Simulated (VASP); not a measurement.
# Na4Ca3 (Pm-3m) in VASP: further runs

Na4Ca3 is run at these levels: PBE; tasks: single point, relaxation of cell and atoms.

Everything below comes from runs of VASP 6.6.1. Logs are shortened: lines on timing, memory, paths and dates and some standing lists are left out, and cuts for length are marked.

## Step 1: The cell of the first run

The structure is cubic, space group Pm-3m (No. 221). Conventional cell: a = 4.997 Å, b = 4.997 Å, c = 4.997 Å, α = 90.00°, β = 90.00°, γ = 90.00°. Within 3.3 Å of Na (site symmetry m-3m) lie 6 Ca at 2.50 Å. Na (site symmetry 4/mmm) has 4 Ca at 2.50 Å within 3.3 Å. Ca (site symmetry 4/mmm) has 6 Na at 2.50 Å within 3.3 Å.

The cell was generated, and may not be a known phase.

## Step 2: Single point, PBE

Contents of INCAR:

```
  PREC = Accurate
  ENCUT = 500
  EDIFF = 1E-6
  ISMEAR = 0
  SIGMA = 0.1
  LREAL = F
  LASPH = T
  NELM = 120
  ALGO = Normal
  ISIF = 2
  LWAVE = F
  LCHARG = F
  GGA = PE
  NBANDS = 38
  GGA_COMPAT = F
```

Contents of KPOINTS:

```
regular mesh
0
Gamma
  4 4 4
```

Contents of POSCAR:

```
Na4Ca3
1.0
    4.9971604100      0.0000000000      0.0000000000
    0.0000000000      4.9971604100      0.0000000000
    0.0000000000      0.0000000000      4.9971604100
Na Ca
4 3
Direct
    0.5000000000      0.5000000000      0.5000000000
    0.5000000000      0.0000000000      0.0000000000
    0.0000000000      0.5000000000      0.0000000000
    0.0000000000      0.0000000000      0.5000000000
    0.5000000000      0.5000000000      0.0000000000
    0.0000000000      0.5000000000      0.5000000000
    0.5000000000      0.0000000000      0.5000000000
```

Potentials or basis: VASP PAW PBE potentials, release 64 (Na_pv, Ca_sv).

Command:

```bash
$ cat potpaw_PBE.64/Na_pv/POTCAR potpaw_PBE.64/Ca_sv/POTCAR > POTCAR
$ mpirun -np 1 vasp_std > vasp.out
```

OUTCAR:

```text
PREC = Accurate
   ENCUT = 500
   EDIFF = 1E-6
   ISMEAR = 0
   LREAL = F
   LASPH = T
   NELM = 120
   ISIF = 2
   GGA = PE

 ion  position               nearest neighbor table
   1  0.500  0.500  0.500-   5 2.50   6 2.50   7 2.50   5 2.50   7 2.50   6 2.50
   2  0.500  0.000  0.000-   5 2.50   7 2.50   7 2.50   5 2.50
   3  0.000  0.500  0.000-   5 2.50   6 2.50   6 2.50   5 2.50
   4  0.000  0.000  0.500-   6 2.50   7 2.50   6 2.50   7 2.50
   5  0.500  0.500  0.000-   1 2.50   2 2.50   3 2.50   1 2.50   2 2.50   3 2.50
   6  0.000  0.500  0.500-   1 2.50   3 2.50   4 2.50   3 2.50   4 2.50   1 2.50
   7  0.500  0.000  0.500-   1 2.50   2 2.50   4 2.50   2 2.50   1 2.50   4 2.50

  LATTYP: Found a simple cubic cell.
 ALAT       =     4.9971604100

  Lattice vectors:

 A1 = (   4.9971604100,   0.0000000000,   0.0000000000)
 A2 = (   0.0000000000,   4.9971604100,   0.0000000000)
 A3 = (   0.0000000000,   0.0000000000,   4.9971604100)

Analysis of symmetry for initial positions (statically):
=====================================================================
 Subroutine PRICEL returns:
 Original cell was already a primitive cell.

 Routine SETGRP: Setting up the symmetry group for a
 simple cubic supercell.

 Subroutine GETGRP returns: Found 48 space group operations
 (whereof 48 operations were pure point group operations)
 out of a pool of 48 trial point group operations.

The static configuration has the point symmetry O_h .

Analysis of symmetry for dynamics (positions and initial velocities):
=====================================================================
 Subroutine PRICEL returns:
 Original cell was already a primitive cell.

 Routine SETGRP: Setting up the symmetry group for a
 simple cubic supercell.

 Subroutine GETGRP returns: Found 48 space group operations
 (whereof 48 operations were pure point group operations)
 out of a pool of 48 trial point group operations.

The dynamic configuration has the point symmetry O_h .

 Subroutine INISYM returns: Found 48 space group operations
 (whereof 48 operations are pure point group operations),
 and found     1 'primitive' translations

----------------------------------------------------------------------------------------

                                     Primitive cell

  volume of cell :     124.7872

  direct lattice vectors                    reciprocal lattice vectors
     4.997160410  0.000000000  0.000000000     0.200113648  0.000000000  0.000000000
     0.000000000  4.997160410  0.000000000     0.000000000  0.200113648  0.000000000
     0.000000000  0.000000000  4.997160410     0.000000000  0.000000000  0.200113648

  length of vectors
     4.997160410  4.997160410  4.997160410     0.200113648  0.200113648  0.200113648

  position of ions in fractional coordinates (direct lattice)
     0.500000000  0.500000000  0.500000000
     0.500000000  0.000000000  0.000000000
     0.000000000  0.500000000  0.000000000
     0.000000000  0.000000000  0.500000000
     0.500000000  0.500000000  0.000000000
     0.000000000  0.500000000  0.500000000
     0.500000000  0.000000000  0.500000000

  ion indices of the primitive-cell ions
   primitive index   ion index
                 1           1
                 2           2
                 3           3
                 4           4
                 5           5
                 6           6
                 7           7

----------------------------------------------------------------------------------------

 KPOINTS: regular mesh

Automatic generation of k-mesh.
 Grid dimensions read from file:
 generate k-points for:    4    4    4

 Generating k-lattice:

  Cartesian coordinates                     Fractional coordinates (reciprocal lattice)
     0.050028412  0.000000000  0.000000000     0.250000000  0.000000000  0.000000000
     0.000000000  0.050028412  0.000000000     0.000000000  0.250000000  0.000000000
     0.000000000  0.000000000  0.050028412     0.000000000  0.000000000  0.250000000

  Length of vectors
     0.050028412  0.050028412  0.050028412

  Shift w.r.t. Gamma in fractional coordinates (k-lattice)
     0.000000000  0.000000000  0.000000000

 Subroutine IBZKPT returns following result:
 ===========================================

 Found     10 irreducible k-points:

 Following reciprocal coordinates:
            Coordinates               Weight
  0.000000  0.000000  0.000000      1.000000
  0.250000  0.000000  0.000000      6.000000
  0.500000  0.000000  0.000000      3.000000
  0.250000  0.250000  0.000000     12.000000
  0.500000  0.250000  0.000000     12.000000
  0.500000  0.500000  0.000000      3.000000
  0.250000  0.250000  0.250000      8.000000
  0.500000  0.250000  0.250000     12.000000
  0.500000  0.500000  0.250000      6.000000
  0.500000  0.500000  0.500000      1.000000
   k-points           NKPTS =     10   k-points in BZ     NKDIM =     10   number of bands    NBANDS=     38
   number of dos      NEDOS =    301   number of ions     NIONS =      7
   total plane-waves  NPLWV =  46656
   dimension x,y,z NGX =    36 NGY =   36 NGZ =   36
   dimension x,y,z NGXF=    72 NGYF=   72 NGZF=   72
   ions per type =               4   3
   NGX,Y,Z   is equivalent  to a cutoff of  11.98, 11.98, 11.98 a.u.
   NGXF,Y,Z  is equivalent  to a cutoff of  23.95, 23.95, 23.95 a.u.
 SYSTEM =  unknown system
   PREC   = accura    normal or accurate (medium, high low for compatibility)
   ISTART =      0    job   : 0-new  1-cont  2-samecut
   ICHARG =      2    charge: 1-file 2-atom 10-const
   ISPIN  =      1    spin polarized calculation?
   LNONCOLLINEAR =      F non collinear calculations
   LSORBIT =      F    spin-orbit coupling
   LASPH  =      T    aspherical Exc in radial PAW
   ENCUT  =  500.0 eV  36.75 Ry    6.06 a.u.   9.11  9.11  9.11*2*pi/ulx,y,z
   NELM   =    120;   NELMIN=  2; NELMDL= -5     # of ELM steps
   EDIFF  = 0.1E-05   stopping-criterion for ELM
   LREAL  =      F    real-space projection
   EDIFFG = 0.1E-04   stopping-criterion for IOM
   NSW    =      0    number of steps for IOM
   IBRION =     -1    ionic relax: 0-MD 1-quasi-New 2-CG
   NFREE  =      0    steps in history (QN), initial steepest desc. (CG)
   ISIF   =      2    stress and relaxation
   ISYM   =      2    0-nonsym 1-usesym 2-fastsym
   POTIM  = 0.5000    time-step for ionic-motion
   TEBEG  =    0.0;   TEEND  =   0.0 temperature during run
   PSTRESS=    0.0 pullay stress
   NELECT =      58.0000    total number of electrons
   NUPDOWN=      -1.0000    fix difference up-down
   EMIN   =  10.00;   EMAX   =-10.00  energy-range for DOS
   EFERMI =   0.00;   METHOD = LEGACY
   ISMEAR =     0;   SIGMA  =   0.10  broadening in eV -4-tet -1-fermi 0-gaus
   EFERMI_NEDOS =   21; number of points for ismear=-14 and -15
   IALGO  =     38    algorithm
   IMIX   =      4    mixing-type and parameters
     AMIX     =   0.40;   BMIX     =  1.00
     AMIX_MAG =   1.60;   BMIX_MAG =  1.00
  volume/ion in A,a.u.               =      17.83       120.30
  Fermi-wavevector in a.u.,A,eV,Ry     =   1.268122  2.396402 21.879967  1.608132
  Thomas-Fermi vector in A             =   2.401233
   LORBIT       =      0    0 simple, 1 ext, 2 COOP (PROOUT), +10 PAW based schemes
   GGA     = PE    functional components
   LHFCALC =     F    Hartree Fock is set to
   AEXX    =    0.0000 exact exchange contribution
   IVDW    =     0    specifies the selected vdW correction
   LEPSILON=     F    determine dielectric tensor
   LRPA    =     F    only Hartree local field effects (RPA)
 non-spin polarized calculation
 Gauss-broadening in eV      SIGMA  =   0.10
  energy-cutoff  :      500.00
  volume of cell :      124.79
 maximum number of plane-waves:      3191
   NGX = 19   NGY = 19   NGZ = 19

 number of electron      58.0000052 magnetization

 Free energy of the ion-electron system (eV)
  ---------------------------------------------------
  ext. energy  EPLUGINS =         0.00000000
  ---------------------------------------------------
  free energy    TOTEN  =         4.39563703 eV

  energy without entropy =        4.46286483  energy(sigma->0) =        4.42925093

 E-fermi :   4.9406     XC(G=0):  -9.7527

 val. band max:        4.9400814601   @ k =   0.5000   0.2500   0.0000
 cond. band min:       4.9620163307   @ k =   0.5000   0.5000   0.0000
 fundamental gap:      0.0219348705
 Fermi energy:         4.9405876482

 k-point     1 :       0.0000    0.0000    0.0000
  band No.  band energies     occupation
      1     -36.2923      2.00000
      2     -36.2356      2.00000
      3     -36.2356      2.00000
      4     -21.2900      2.00000
      5     -21.2900      2.00000
      6     -21.2900      2.00000
[... 30 lines left out ...]
     37       7.5918      0.00000
     38       8.5158      0.00000

 k-point     2 :       0.2500    0.0000    0.0000
  band No.  band energies     occupation
      1     -36.2868      2.00000
      2     -36.2445      2.00000
      3     -36.2373      2.00000
      4     -21.2809      2.00000
      5     -21.2809      2.00000
      6     -21.2508      2.00000
[... 30 lines left out ...]
     37       7.7783      0.00000
     38       8.0863      0.00000

 k-point     3 :       0.5000    0.0000    0.0000
  band No.  band energies     occupation
      1     -36.2768      2.00000
      2     -36.2578      2.00000
      3     -36.2389      2.00000
      4     -21.2675      2.00000
      5     -21.2675      2.00000
      6     -21.2575      2.00000
[... 30 lines left out ...]
     37       7.8049      0.00000
[... 207 lines left out ...]
 k-point     9 :       0.5000    0.5000    0.2500
  band No.  band energies     occupation
      1     -36.2627      2.00000
      2     -36.2627      2.00000
      3     -36.2627      2.00000
      4     -21.2022      2.00000
      5     -21.2022      2.00000
      6     -21.1534      2.00000
[... 30 lines left out ...]
     37       7.8628      0.00000
     38       7.8628      0.00000

 k-point    10 :       0.5000    0.5000    0.5000
  band No.  band energies     occupation
      1     -36.2643      2.00000
      2     -36.2643      2.00000
      3     -36.2643      2.00000
      4     -21.1524      2.00000
      5     -21.1524      2.00000
      6     -21.1524      2.00000
[... 30 lines left out ...]
     37       7.8272      0.00000
     38       7.8273      0.00000

------------------------ aborting loop because EDIFF is reached ----------------------------------------

  FORCE on cell =-STRESS in cart. coord.  units (eV):
  Direction    XX          YY          ZZ          XY          YZ          ZX
  --------------------------------------------------------------------------------------
  -------------------------------------------------------------------------------------
  Total       29.3633647     29.3633647     29.3633647     -0.0000000      0.0000000     -0.0000000
  in kB      377.0044959    377.0044959    377.0044959     -0.0000000      0.0000000     -0.0000000
  external PRESSURE =     377.0044959 kB  Pullay stress =       0.0000000 kB

 VOLUME and BASIS-vectors are now :
 -----------------------------------------------------------------------------
  energy-cutoff  :      500.00
  volume of cell :      124.79
      direct lattice vectors                 reciprocal lattice vectors
     4.997160410  0.000000000  0.000000000     0.200113648  0.000000000  0.000000000
     0.000000000  4.997160410  0.000000000     0.000000000  0.200113648  0.000000000
     0.000000000  0.000000000  4.997160410     0.000000000  0.000000000  0.200113648

 POSITION                                       TOTAL-FORCE (eV/Angst)
 -----------------------------------------------------------------------------------
      2.49858      2.49858      2.49858         0.000000      0.000000      0.000000
      2.49858      0.00000      0.00000         0.000000      0.000000      0.000000
      0.00000      2.49858      0.00000         0.000000      0.000000      0.000000
      0.00000      0.00000      2.49858         0.000000      0.000000      0.000000
      2.49858      2.49858      0.00000         0.000000      0.000000      0.000000
      0.00000      2.49858      2.49858         0.000000      0.000000      0.000000
      2.49858      0.00000      2.49858         0.000000      0.000000      0.000000
 -----------------------------------------------------------------------------------
    total drift:                                0.000000      0.000000      0.000000

  FREE ENERGIE OF THE ION-ELECTRON SYSTEM (eV)
  ---------------------------------------------------
  free  energy   TOTEN  =         4.3956370327 eV

  energy  without entropy=        4.4628648264  energy(sigma->0) =        4.42925093
```

It took 40 s on 1 thread of Intel Xeon 8481C, shared host; peak memory 0.21 GiB.

What came out:

```yaml
Free_energy: 4.3956 eV
Pressure: 37.7 GPa
Band_gap_on_the_k_mesh: zero (bands 29 and 30 overlap by 0.15 eV)
```

Caveat: the cell stands under pressure.

## Step 3: Single point, PBE

This run uses another cell than the first one, of 47.86 Å³/atom.

Contents of INCAR:

```
SYSTEM = Na4Ca3
PREC = Accurate ; ENCUT = 500
EDIFF = 1E-6 ; ISMEAR = 0
SIGMA = 0.1 ; LREAL = .FALSE.
LASPH = .TRUE. ; NELM = 120
ALGO = Normal ; ISIF = 2
LWAVE = .FALSE. ; LCHARG = .FALSE.
GGA = PE ; NBANDS = 38
GGA_COMPAT = .FALSE.
```

Contents of KPOINTS:

```
Automatic mesh
0
G
  4 4 4
  0 0 0
```

Changes to POSCAR since step 2:

```diff
@@ -2,5 +2,5 @@
 1.0
-    4.9971604100      0.0000000000      0.0000000000
-    0.0000000000      4.9971604100      0.0000000000
-    0.0000000000      0.0000000000      4.9971604100
+    6.9453802000      0.0000000000      0.0000000000
+    0.0000000000      6.9453802000      0.0000000000
+    0.0000000000      0.0000000000      6.9453802000
 Na Ca
```

Potentials or basis: VASP PAW PBE potentials, release 64 (Na_pv, Ca_sv).

Command:

```bash
$ cat potpaw_PBE.64/Na_pv/POTCAR potpaw_PBE.64/Ca_sv/POTCAR > POTCAR
$ mpirun -np 1 vasp_std > vasp.out
```

It took 2.3 min on 1 thread of Intel Xeon 8481C, shared host; peak memory 0.44 GiB.

Results (log left out):

- Free energy: -8.3089 eV
- Pressure: 0.1 GPa
- Band gap on the k mesh: zero (bands 29 and 30 overlap by 0.94 eV)

Levels at points of the mesh, in eV from the Fermi level:
| k point | band 26 | band 27 | band 28 | band 29 | band 30 | band 31 | band 32 | band 33 |
| --- | --- | --- | --- | --- | --- | --- | --- | --- |
| (0.00, 0.00, 0.00) | -0.63 | -0.63 | -0.36 | -0.14 | -0.14 | -0.14 | 0.66 | 0.66 |
| (0.50, 0.00, 0.00) | -2.29 | -0.12 | 0.12 | 0.12 | 0.15 | 0.29 | 0.29 | 0.33 |
| (0.50, 0.50, 0.00) | -1.86 | -1.86 | -1.08 | 0.23 | 0.60 | 0.60 | 0.63 | 0.63 |
| (0.50, 0.50, 0.50) | -1.39 | -1.39 | -1.17 | -0.71 | -0.71 | -0.71 | -0.14 | 1.16 |

## Step 4: Relaxation of cell and atoms, PBE

Contents of INCAR:

```
PREC     = Accurate       # precision mode
ENCUT    = 500            # plane-wave cutoff, eV
EDIFF    = 1E-7           # SCF threshold, eV
ISMEAR   = 0              # smearing method
SIGMA    = 0.1            # smearing width, eV
LREAL    = False          # projectors in reciprocal space
LASPH    = True           # aspherical terms in the spheres
NELM     = 120            # most SCF steps
ALGO     = Normal         # electronic algorithm
ISIF     = 3              # what is computed and relaxed
LWAVE    = False          # write WAVECAR
LCHARG   = False          # write CHGCAR
GGA      = PE             # functional
IBRION   = 2              # ionic algorithm
NSW      = 90             # ionic steps
EDIFFG   = -0.04          # ionic threshold
GGA_COMPAT= False        
NELMIN   = 4
```

Contents of KPOINTS:

```
Automatic mesh
0
Gamma
  4 4 4
```

Changes to POSCAR since step 3:

```diff
@@ -2,5 +2,5 @@
 1.0
-    6.9453802000      0.0000000000      0.0000000000
-    0.0000000000      6.9453802000      0.0000000000
-    0.0000000000      0.0000000000      6.9453802000
+    4.9971604100      0.0000000000      0.0000000000
+    0.0000000000      4.9971604100      0.0000000000
+    0.0000000000      0.0000000000      4.9971604100
 Na Ca
```

Command:

```bash
$ cat potpaw_PBE.64/Na_pv/POTCAR potpaw_PBE.64/Ca_sv/POTCAR > POTCAR
$ mpirun -np 1 vasp_std > vasp.out
```

It took 5.7 min on 1 thread of Intel Xeon 8481C, shared host; peak memory 0.22 GiB.

Results (log left out):

```
Free energy                           : -8.0688 eV
Relaxed volume                        : 45.51 Å³/atom
Relaxed cell                          : a = 6.830 Å, b = 6.830 Å, c = 6.830 Å, α = 90.00°, β = 90.00°, γ = 90.00°
Space group after relaxing (to 0.1 Å) : Pm-3m (No. 221)
Energy gained by relaxing             : 1780.6 meV/atom
Ionic steps                           : 6
Pressure after relaxing               : 0.0 GPa
Band gap on the k mesh                : zero (bands 29 and 30 overlap by 0.93 eV)
```

Step by step:
```tsv
step	energy change (eV)	largest force (eV/Å)	pressure (GPa)	volume (Å³)
1	0.0000	0.0000	37.71	124.79
2	-10.5515	0.0000	7.35	216.94
3	-12.2136	0.0000	2.06	278.12
4	-10.6753	0.0000	-5.24	432.91
5	-12.4391	0.0000	0.61	305.74
6	-12.4645	0.0000	0.03	318.56
```

Final structure:
```xyz
7
Lattice="6.8297 0.0000 0.0000 0.0000 6.8297 0.0000 0.0000 0.0000 6.8297" Properties=species:S:1:pos:R:3 pbc="T T T"
Na    3.4148    3.4148    3.4148
Na    3.4148    0.0000    0.0000
Na    0.0000    3.4148    0.0000
Na    0.0000    0.0000    3.4148
Ca    3.4148    3.4148    0.0000
Ca    0.0000    3.4148    3.4148
Ca    3.4148    0.0000    3.4148
```

Levels at points of the mesh, in eV from the Fermi level:
```tsv
k point	band 26	band 27	band 28	band 29	band 30	band 31	band 32	band 33
(0.00, 0.00, 0.00)	-0.61	-0.61	-0.37	-0.15	-0.15	-0.15	0.64	0.64
(0.50, 0.00, 0.00)	-2.34	-0.11	0.12	0.12	0.18	0.27	0.27	0.42
(0.50, 0.50, 0.00)	-1.89	-1.89	-1.11	0.22	0.63	0.63	0.64	0.64
(0.50, 0.50, 0.50)	-1.40	-1.40	-1.18	-0.71	-0.71	-0.71	-0.20	1.18
```

Caveat: the volume moved by over 15 % at a fixed basis, so the end points are rough.

## Step 5: The runs side by side

| task | cell | gap on the mesh (eV) | pressure (GPa) |
| --- | --- | --- | --- |
| single point | a = 4.997 Å, 7 atoms | none | 37.7 |
| single point | a = 6.945 Å, 7 atoms | none | 0.1 |
| relaxation of cell and atoms | relaxed from a = 4.997 Å, 7 atoms | none | 0.0 |

Alike in all rows: level PBE; potentials or basis VASP PAW PBE potentials, release 64 (Na_pv, Ca_sv); no spin polarisation; k mesh 4 × 4 × 4; cutoff (eV) 500; smearing gaussian 0.1 eV.

Caveats: the cell stands under pressure (at least some runs); the volume moved by over 15 % at a fixed basis, so the end points are rough (at least some runs).

Total energies depend on the potentials used, so only differences within one code and one set of settings carry meaning.

The gap in the log of VASP goes by the Fermi energy; the results here count the filled bands.